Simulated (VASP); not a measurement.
# Ni (Fm-3m) in VASP: further runs

Runs on Ni. Level: PBE. Tasks: single point.

Program: VASP 6.6.1. These are calculated values, not measurements. Logs are shortened: lines on timing, memory, paths and dates and some standing lists are left out, and cuts for length are marked.

## Step 1: The cell of the first run

The structure is cubic, space group Fm-3m (No. 225). Conventional cell: a = 3.350 Å, b = 3.350 Å, c = 3.350 Å, α = 90.00°, β = 90.00°, γ = 90.00°. Ni (site symmetry m-3m) has 12 Ni at 2.37 Å within 3.1 Å.

## Step 2: Single point, PBE, collinear spin

INCAR

```
PREC     = Accurate       # precision mode
ENCUT    = 600            # plane-wave cutoff, eV
EDIFF    = 1E-6           # SCF threshold, eV
ISMEAR   = -1             # smearing method
SIGMA    = 0.1            # smearing width, eV
LREAL    = F              # projectors in reciprocal space
LASPH    = T              # aspherical terms in the spheres
NELM     = 200            # most SCF steps
ALGO     = Normal         # electronic algorithm
ISIF     = 2              # what is computed and relaxed
LWAVE    = F              # write WAVECAR
LCHARG   = F              # write CHGCAR
ISPIN    = 2              # spin polarisation
MAGMOM   = 0.02           # initial moments
LORBIT   = 11             # projections on sites
LMAXMIX  = 4              # l up to which the mixer works
GGA      = PE             # functional
NBANDS   = 15             # bands
GGA_COMPAT= F
```

KPOINTS

```
regular mesh
0
Gamma
  14 14 14
```

POSCAR

```
Ni
1.0
    0.0000000000      1.6750000000      1.6750000000
    1.6750000000      0.0000000000      1.6750000000
    1.6750000000      1.6750000000      0.0000000000
Ni
1
Direct
    0.0000000000      0.0000000000      0.0000000000
```

Potentials or basis: VASP PAW PBE potentials, release 64 (Ni).

Command:

```sh
> cat potpaw_PBE.64/Ni/POTCAR > POTCAR
> mpirun -np 1 vasp_std > vasp.out
```

OUTCAR:

```text
PREC = Accurate
   ENCUT = 600
   EDIFF = 1E-6
   ISMEAR = -1
   LREAL = F
   LASPH = T
   NELM = 200
   ISIF = 2
   ISPIN = 2
   LORBIT = 11
   GGA = PE

 ion  position               nearest neighbor table
   1  0.000  0.000  0.000-

  LATTYP: Found a face centered cubic cell.
 ALAT       =     3.3500000000

  Lattice vectors:

 A1 = (   0.0000000000,   1.6750000000,   1.6750000000)
 A2 = (   1.6750000000,   0.0000000000,   1.6750000000)
 A3 = (   1.6750000000,   1.6750000000,   0.0000000000)

Analysis of symmetry for initial positions (statically):
=====================================================================
 Subroutine PRICEL returns:
 Original cell was already a primitive cell.

 Routine SETGRP: Setting up the symmetry group for a
 face centered cubic supercell.

 Subroutine GETGRP returns: Found 48 space group operations
 (whereof 48 operations were pure point group operations)
 out of a pool of 48 trial point group operations.

The static configuration has the point symmetry O_h .

Analysis of symmetry for dynamics (positions and initial velocities):
=====================================================================
 Subroutine PRICEL returns:
 Original cell was already a primitive cell.

 Routine SETGRP: Setting up the symmetry group for a
 face centered cubic supercell.

 Subroutine GETGRP returns: Found 48 space group operations
 (whereof 48 operations were pure point group operations)
 out of a pool of 48 trial point group operations.

The dynamic configuration has the point symmetry O_h .

Analysis of structural, dynamic, and magnetic symmetry:
=====================================================================
 Subroutine PRICEL returns:
 Original cell was already a primitive cell.

 Routine SETGRP: Setting up the symmetry group for a
 face centered cubic supercell.

 Subroutine GETGRP returns: Found 48 space group operations
 (whereof 48 operations were pure point group operations)
 out of a pool of 48 trial point group operations.

The overall configuration has the point symmetry O_h .

 Subroutine INISYM returns: Found 48 space group operations
 (whereof 48 operations are pure point group operations),
 and found     1 'primitive' translations

----------------------------------------------------------------------------------------

                                     Primitive cell

  volume of cell :       9.3988

  direct lattice vectors                    reciprocal lattice vectors
     0.000000000  1.675000000  1.675000000    -0.298507463  0.298507463  0.298507463
     1.675000000  0.000000000  1.675000000     0.298507463 -0.298507463  0.298507463
     1.675000000  1.675000000  0.000000000     0.298507463  0.298507463 -0.298507463

  length of vectors
     2.368807717  2.368807717  2.368807717     0.517030092  0.517030092  0.517030092

  position of ions in fractional coordinates (direct lattice)
     0.000000000  0.000000000  0.000000000

  ion indices of the primitive-cell ions
   primitive index   ion index
                 1           1

----------------------------------------------------------------------------------------

 KPOINTS: regular mesh

Automatic generation of k-mesh.
 Grid dimensions read from file:
 generate k-points for:   14   14   14

 Generating k-lattice:

  Cartesian coordinates                     Fractional coordinates (reciprocal lattice)
    -0.021321962  0.021321962  0.021321962     0.071428571  0.000000000  0.000000000
     0.021321962 -0.021321962  0.021321962     0.000000000  0.071428571  0.000000000
     0.021321962  0.021321962 -0.021321962     0.000000000  0.000000000  0.071428571

  Length of vectors
     0.036930721  0.036930721  0.036930721

  Shift w.r.t. Gamma in fractional coordinates (k-lattice)
     0.000000000  0.000000000  0.000000000

 Subroutine IBZKPT returns following result:
 ===========================================

 Found    104 irreducible k-points:

 Following reciprocal coordinates:
            Coordinates               Weight
  0.000000  0.000000  0.000000      1.000000
  0.071429  0.000000  0.000000      8.000000
  0.142857  0.000000  0.000000      8.000000
  0.214286  0.000000  0.000000      8.000000
  0.285714  0.000000  0.000000      8.000000
  0.357143  0.000000  0.000000      8.000000
[... 16 lines left out ...]
  0.214286  0.142857  0.000000     24.000000
  0.285714  0.142857  0.000000     24.000000
 [... further k-points ...]
   k-points           NKPTS =    104   k-points in BZ     NKDIM =    104   number of bands    NBANDS=     15
   number of dos      NEDOS =    301   number of ions     NIONS =      1
   total plane-waves  NPLWV =   8000
   dimension x,y,z NGX =    20 NGY =   20 NGZ =   20
   dimension x,y,z NGXF=    40 NGYF=   40 NGZF=   40
   ions per type =               1
   NGX,Y,Z   is equivalent  to a cutoff of  14.04, 14.04, 14.04 a.u.
   NGXF,Y,Z  is equivalent  to a cutoff of  28.07, 28.07, 28.07 a.u.
 SYSTEM =  unknown system
   PREC   = accura    normal or accurate (medium, high low for compatibility)
   ISTART =      0    job   : 0-new  1-cont  2-samecut
   ICHARG =      2    charge: 1-file 2-atom 10-const
   ISPIN  =      2    spin polarized calculation?
   LNONCOLLINEAR =      F non collinear calculations
   LSORBIT =      F    spin-orbit coupling
   LASPH  =      T    aspherical Exc in radial PAW
   ENCUT  =  600.0 eV  44.10 Ry    6.64 a.u.   4.73  4.73  4.73*2*pi/ulx,y,z
   NELM   =    200;   NELMIN=  2; NELMDL= -5     # of ELM steps
   EDIFF  = 0.1E-05   stopping-criterion for ELM
   LREAL  =      F    real-space projection
   EDIFFG = 0.1E-04   stopping-criterion for IOM
   NSW    =      0    number of steps for IOM
   IBRION =     -1    ionic relax: 0-MD 1-quasi-New 2-CG
   NFREE  =      0    steps in history (QN), initial steepest desc. (CG)
   ISIF   =      2    stress and relaxation
   ISYM   =      2    0-nonsym 1-usesym 2-fastsym
   POTIM  = 0.5000    time-step for ionic-motion
   TEBEG  =    0.0;   TEEND  =   0.0 temperature during run
   PSTRESS=    0.0 pullay stress
   NELECT =      10.0000    total number of electrons
   NUPDOWN=      -1.0000    fix difference up-down
   EMIN   =  10.00;   EMAX   =-10.00  energy-range for DOS
   EFERMI =   0.00;   METHOD = LEGACY
   ISMEAR =    -1;   SIGMA  =   0.10  broadening in eV -4-tet -1-fermi 0-gaus
   EFERMI_NEDOS =   21; number of points for ismear=-14 and -15
   IALGO  =     38    algorithm
   IMIX   =      4    mixing-type and parameters
     AMIX     =   0.40;   BMIX     =  1.00
     AMIX_MAG =   1.60;   BMIX_MAG =  1.00
  volume/ion in A,a.u.               =       9.40        63.43
  Fermi-wavevector in a.u.,A,eV,Ry     =   1.671283  3.158267 38.003619  2.793187
  Thomas-Fermi vector in A             =   2.756633
   LORBIT       =     11    0 simple, 1 ext, 2 COOP (PROOUT), +10 PAW based schemes
   GGA     = PE    functional components
   LHFCALC =     F    Hartree Fock is set to
   AEXX    =    0.0000 exact exchange contribution
   IVDW    =     0    specifies the selected vdW correction
   LEPSILON=     F    determine dielectric tensor
   LRPA    =     F    only Hartree local field effects (RPA)
 spin polarized calculation
  energy-cutoff  :      600.00
  volume of cell :        9.40
 maximum number of plane-waves:       332
   NGX =  9   NGY =  9   NGZ =  9

 number of electron      10.0000007 magnetization       0.0000645

 number of electron      10.0000007 magnetization      -0.0001362

 Free energy of the ion-electron system (eV)
  ---------------------------------------------------
  ext. energy  EPLUGINS =         0.00000000
  ---------------------------------------------------
  free energy    TOTEN  =        -5.30619890 eV

  energy without entropy =       -5.22650228  energy(sigma->0) =       -5.26635059

 E-fermi :  11.4583     XC(G=0): -14.1426

 val. band max:       11.4581611753   @ k =   0.4286   0.3571   0.0000
 cond. band min:      11.4587821329   @ k =   0.5000   0.1429   0.0000
 fundamental gap:      0.0006209576
 Fermi energy:        11.4583436899

 spin component 1

 k-point     1 :       0.0000    0.0000    0.0000
  band No.  band energies     occupation
      1       1.5288      1.00000
      2       9.1498      1.00000
      3       9.1498      1.00000
      4       9.1498      1.00000
      5      10.5148      0.99992
      6      10.5148      0.99992
      7      36.5007      0.00000
      8      41.5869      0.00000
      9      41.5869      0.00000
     10      41.5869      0.00000
     11      45.2405      0.00000
     12      45.2405      0.00000
     13      45.2405      0.00000
     14      47.6006      0.00000
     15      55.9689      0.00000
[... 397 lines left out ...]
 k-point    24 :       0.2857    0.1429    0.0000
  band No.  band energies     occupation
      1       4.4517      1.00000
      2       8.2752      1.00000
      3       9.3695      1.00000
      4       9.7514      1.00000
      5      10.5048      0.99993
      6      10.9597      0.99322
      7      28.8500      0.00000
      8      34.9108      0.00000
      9      34.9320      0.00000
     10      38.5091      0.00000
     11      44.6517      0.00000
     12      47.8752      0.00000
     13      50.0036      0.00000
     14      52.5621      0.00000
     15      57.1816      0.00000

 [... further k-points ...]

 spin component 2

 k-point     1 :       0.0000    0.0000    0.0000
  band No.  band energies     occupation
      1       1.5288      1.00000
      2       9.1496      1.00000
      3       9.1496      1.00000
      4       9.1496      1.00000
      5      10.5146      0.99992
      6      10.5146      0.99992
      7      36.5006      0.00000
      8      41.5868      0.00000
      9      41.5868      0.00000
     10      41.5868      0.00000
     11      45.2405      0.00000
     12      45.2405      0.00000
     13      45.2405      0.00000
     14      47.6006      0.00000
     15      55.9687      0.00000
[... 397 lines left out ...]
 k-point    24 :       0.2857    0.1429    0.0000
  band No.  band energies     occupation
      1       4.4517      1.00000
      2       8.2750      1.00000
      3       9.3694      1.00000
      4       9.7512      1.00000
      5      10.5047      0.99993
      6      10.9595      0.99323
      7      28.8499      0.00000
      8      34.9108      0.00000
      9      34.9319      0.00000
     10      38.5090      0.00000
     11      44.6517      0.00000
     12      47.8752      0.00000
     13      50.0036      0.00000
     14      52.5620      0.00000
     15      57.1813      0.00000

 [... further k-points ...]

------------------------ aborting loop because EDIFF is reached ----------------------------------------

  FORCE on cell =-STRESS in cart. coord.  units (eV):
  Direction    XX          YY          ZZ          XY          YZ          ZX
  --------------------------------------------------------------------------------------
  -------------------------------------------------------------------------------------
  Total        2.3680595      2.3680595      2.3680595     -0.0000000      0.0000000      0.0000000
  in kB      403.6721196    403.6721196    403.6721196     -0.0000000      0.0000000      0.0000000
  external PRESSURE =     403.6721196 kB  Pullay stress =       0.0000000 kB

 VOLUME and BASIS-vectors are now :
 -----------------------------------------------------------------------------
  energy-cutoff  :      600.00
  volume of cell :        9.40
      direct lattice vectors                 reciprocal lattice vectors
     0.000000000  1.675000000  1.675000000    -0.298507463  0.298507463  0.298507463
     1.675000000  0.000000000  1.675000000     0.298507463 -0.298507463  0.298507463
     1.675000000  1.675000000  0.000000000     0.298507463  0.298507463 -0.298507463

 POSITION                                       TOTAL-FORCE (eV/Angst)
 -----------------------------------------------------------------------------------
      0.00000      0.00000      0.00000        -0.000000     -0.000000     -0.000000
 -----------------------------------------------------------------------------------
    total drift:                                0.000000      0.000000      0.000000

  FREE ENERGIE OF THE ION-ELECTRON SYSTEM (eV)
  ---------------------------------------------------
  free  energy   TOTEN  =        -5.3061989007 eV

  energy  without entropy=       -5.2265022839  energy(sigma->0) =       -5.26635059

 total charge

# of ion       s       p       d       tot
------------------------------------------
    1        0.565   0.641   8.407   9.613

 magnetization (x)

# of ion       s       p       d       tot
------------------------------------------
    1        0.000   0.000  -0.000  -0.000
```

It took 56 s on 1 thread of Intel Xeon 8481C, shared host; peak memory 0.15 GiB.

Results:

```yaml
Free_energy: -5.3062 eV
Pressure: 40.4 GPa
Band_gap_on_the_k_mesh: zero (filled and empty bands overlap)
Net_moment: 0.00 μB per cell
Valence_electrons_inside_the_program's_atomic_spheres: Ni 9.61
```

Caveat: the cell stands under pressure.

## Step 3: Single point, PBE, collinear spin, ferromagnetic start

INCAR

```
SYSTEM = Ni
PREC = Accurate
ENCUT = 600
EDIFF = 1E-6
ISMEAR = -1
SIGMA = 0.1
LREAL = .FALSE.
LASPH = .TRUE.
NELM = 200
ALGO = Normal
ISIF = 2
LWAVE = .FALSE.
LCHARG = .FALSE.
ISPIN = 2
MAGMOM = 0.3
LORBIT = 11
LMAXMIX = 4
GGA = PE
NBANDS = 15
GGA_COMPAT = .FALSE.
```

KPOINTS

```
regular mesh
0
G
  14 14 14
  0 0 0
```

POSCAR is that of step 2.

Potentials or basis: VASP PAW PBE potentials, release 64 (Ni).

Command:

```sh
> cat potpaw_PBE.64/Ni/POTCAR > POTCAR
> mpirun -np 1 vasp_std > vasp.out
```

Run time: 36 s. Hardware: 1 thread of Intel Xeon 8481C, shared host; peak memory 0.15 GiB.

The run converged. Its results:

| Property | Result |
| --- | --- |
| Free energy | -5.3295 eV |
| Pressure | 41.2 GPa |
| Net moment | 0.54 μB per cell |
| Site moments | Ni +0.54 μB |
| Valence electrons inside the program's atomic spheres | Ni 9.61 |

Levels at points of the mesh, in eV from the Fermi level:
Spin up:
| k point | band 1 | band 2 | band 3 | band 4 | band 5 | band 6 | band 7 | band 8 | band 9 | band 10 |
| --- | --- | --- | --- | --- | --- | --- | --- | --- | --- | --- |
| (0.00, 0.00, 0.00) | -10.05 | -2.76 | -2.76 | -2.76 | -1.34 | -1.34 | 24.97 | 30.01 | 30.01 | 30.01 |
| (0.50, 0.00, 0.00) | -5.65 | -2.78 | -2.78 | -0.55 | -0.49 | -0.49 | 6.85 | 23.39 | 27.36 | 27.36 |
| (0.50, 0.50, 0.00) | -5.57 | -4.98 | -0.45 | -0.30 | -0.30 | 2.58 | 10.65 | 16.28 | 16.28 | 21.73 |
Spin down:
```tsv
k point	band 2	band 3	band 4	band 5	band 6	band 7	band 8	band 9
(0.00, 0.00, 0.00)	-2.12	-2.12	-2.12	-0.82	-0.82	24.84	29.98	29.98
(0.50, 0.00, 0.00)	-2.25	-2.25	-0.59	0.17	0.17	7.23	23.27	27.44
(0.50, 0.50, 0.00)	-4.46	0.09	0.45	0.45	2.56	10.87	16.29	16.29
```

Caveat: the cell stands under pressure.
